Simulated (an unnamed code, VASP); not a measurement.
## Y: VASP beside the unnamed code

The input INCAR:

```
SYSTEM = Y
PREC = Accurate
ENCUT = 520
EDIFF = 1E-6
ISMEAR = -1
SIGMA = 0.1
LREAL = .FALSE.
LASPH = .TRUE.
NELM = 100
ALGO = Normal
ISIF = 2
LWAVE = .FALSE.
LCHARG = .FALSE.
GGA = B5
ALDAX = 1.0
AGGAX = 1.0
AGGAC = 1.0
ALDAC = 0.0
NBANDS = 18
```

Contents of KPOINTS:

```
Automatic mesh
0
G
  8 8 8
  0 0 0
```

The input POSCAR:

```
Y
1.0
    0.0000000000      3.8402687897      3.8402687897
    3.8402687897      0.0000000000      3.8402687897
    3.8402687897      3.8402687897      0.0000000000
Y
2
Direct
    0.1250000000      0.1250000000      0.1250000000
    0.8750000000      0.8750000000      0.8750000000
```

Input for the unnamed code:

```yaml
crystal:
  lattice:
    - [0.0, 3.8402687897, 3.8402687897]
    - [3.8402687897, 0.0, 3.8402687897]
    - [3.8402687897, 3.8402687897, 0.0]
  atoms:
    - { symbol: "Y", position: [0.125, 0.125, 0.125] }
    - { symbol: "Y", position: [0.875, 0.875, 0.875] }
hamiltonian:
  xc: blyp
  pseudopotentials:
    kind: paw
    paw:
      "Y": "pseudopotentials/Y.paw"
basis:
  ecutwfc: 420
  fft_grid_basis: typed
kpoints:
  mp_grid: { grid: [8, 8, 8], shift: [0, 0, 0] }
magnetization:
  spin_polarized: false
scf:
  occupations: { method: fermi_dirac, width: 0.1 }
  lower_state_search: "off"
output:
  stress: true
```

Alike in both runs: task single point; functional BLYP; k mesh 8 × 8 × 8; occupations fermi-dirac, width 0.1 eV; no spin polarisation.

|  | VASP | unnamed code |
| --- | --- | --- |
| version | VASP 6.6.1 | unnamed code |
| potentials or method | VASP PAW PBE potentials, release 64 (Y_sv) | plane waves (420 eV) with PAW, scalar-relativistic |
| plane-wave cutoff (eV) | 520 | 420 |
| valence electrons in the cell | 22 | 22 |

The unnamed code gave:

```
pressure (GPa) : 0.0
```

Task: Estimate VASP's values.

Result: Pressure (GPa): -0.1.

VASP's potentials were made for PBE, not for BLYP.

How long it took:

|  | VASP | unnamed code |
| --- | --- | --- |
| wall time | not given | 1.5 s |
| run on | 1 core | 2 threads |
| processor | Intel Xeon 6975P-C (Granite Rapids) | Arm Neoverse V2 |
| launch command | `mpirun -np 1 vasp_std > vasp.out` | not recorded |

Each run was timed once on a host shared with other jobs, which can slow it. A run may also have computed things that aren't shown. The unnamed code was a development build.
